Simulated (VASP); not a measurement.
CsCl, 2 atoms in the cell. It takes space group Pm-3m (No. 221, cubic). Conventional cell: a = 4.065 Å, b = 4.065 Å, c = 4.065 Å, α = 90.00°, β = 90.00°, γ = 90.00°. Within 4.6 Å of Cs (site symmetry m-3m) lie 8 Cl at 3.52 Å and 6 Cs at 4.07 Å. Within 4.6 Å of Cl (site symmetry m-3m) lie 8 Cs at 3.52 Å and 6 Cl at 4.07 Å. 

* Program: VASP 6.6.1
* Task: vibrations by perturbation theory
* Functional: PBEsol
* Potentials or basis: VASP PAW PBE potentials, release 64 (Cs_sv, Cl)
* Cutoff: 500 eV
* k mesh: 6 × 6 × 6
* Occupations: gaussian, width 0.01 eV
* Spin: no spin polarisation
* Dipole correction: no
* Further INCAR settings: ALGO = Normal; EDIFF = 1e-08; IBRION = 8; NSW = 1

Potentials or basis: VASP PAW PBE potentials, release 64 (Cs_sv, Cl).

Command:

```sh
$ cat potpaw_PBE.64/Cs_sv/POTCAR potpaw_PBE.64/Cl/POTCAR > POTCAR
$ mpirun -np 1 vasp_std > vasp.out
```

Hardware: 1 thread of Intel(R) Xeon(R) Platinum 8259CL CPU @ 2.50GHz (Skylake/Cascade Lake), with other jobs on the host.

Q: How long does it take, and how much memory?

A: Run time: 90 s on 1 thread of Intel(R) Xeon(R) Platinum 8259CL CPU @ 2.50GHz (Skylake/Cascade Lake) (shared host), peak memory 0.23 GiB. Counts: scf iterations 41, k points 20.
